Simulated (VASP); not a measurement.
Wanted: the native input for a VASP 6.6.1 run.

- Task: single point
- Functional: PBE
- Potentials or basis: VASP PAW PBE potentials, release 64 (Sb, S, Au)
- Cutoff: 500 eV
- k mesh: 2 × 2 × 2
- Occupations: gaussian, width 0.15 eV
- Spin: no spin polarisation
- Dipole correction: no
- Further INCAR settings: ALGO = Normal; EDIFF = 1e-06; NBANDS = 37

The structure of SbAu3S3 lies in POSCAR:

```
SbAu3S3
1.0
    5.3655865469      0.0000000000      0.0000000000
    0.0000000000      5.3655865469      0.0000000000
    0.0000000000      0.0000000000      5.3655865469
Sb S Au
1 3 3
Direct
    0.0000000000      0.0000000000      0.0000000000
    0.0000000000      0.5000000000      0.5000000000
    0.5000000000      0.0000000000      0.5000000000
    0.5000000000      0.5000000000      0.0000000000
    0.5000000000      0.0000000000      0.0000000000
    0.0000000000      0.5000000000      0.0000000000
    0.0000000000      0.0000000000      0.5000000000
```

The cell was generated, and may not be a known phase.

These files were run (other wordings do the same):

INCAR

```
PREC = Accurate
ENCUT = 500
EDIFF = 1E-6
ISMEAR = 0
SIGMA = 0.15
LREAL = F
LASPH = T
NELM = 120
ALGO = Normal
ISIF = 2
LWAVE = F
LCHARG = F
GGA = PE
NBANDS = 37
GGA_COMPAT = F
```

KPOINTS

```
regular mesh
0
Gamma
  2 2 2
```

Potentials or basis: VASP PAW PBE potentials, release 64 (Sb, S, Au).

Run with:

```bash
$ cat potpaw_PBE.64/Sb/POTCAR potpaw_PBE.64/S/POTCAR potpaw_PBE.64/Au/POTCAR > POTCAR
$ mpirun -np 1 vasp_std > vasp.out
```

It gave:

```yaml
Pressure: -0.5 GPa
Band_gap_on_the_k_mesh: zero (bands 28 and 29 overlap by 1.96 eV)
```

Caveat: the k points lie up to 0.59 Å⁻¹ apart, too coarse for converged energies and pressures of a metal; spin-orbit coupling is left out, which moves the levels of the heavy elements.

It took 28 s on 1 thread of Intel Xeon 8481C (shared host), peak memory 0.24 GiB.
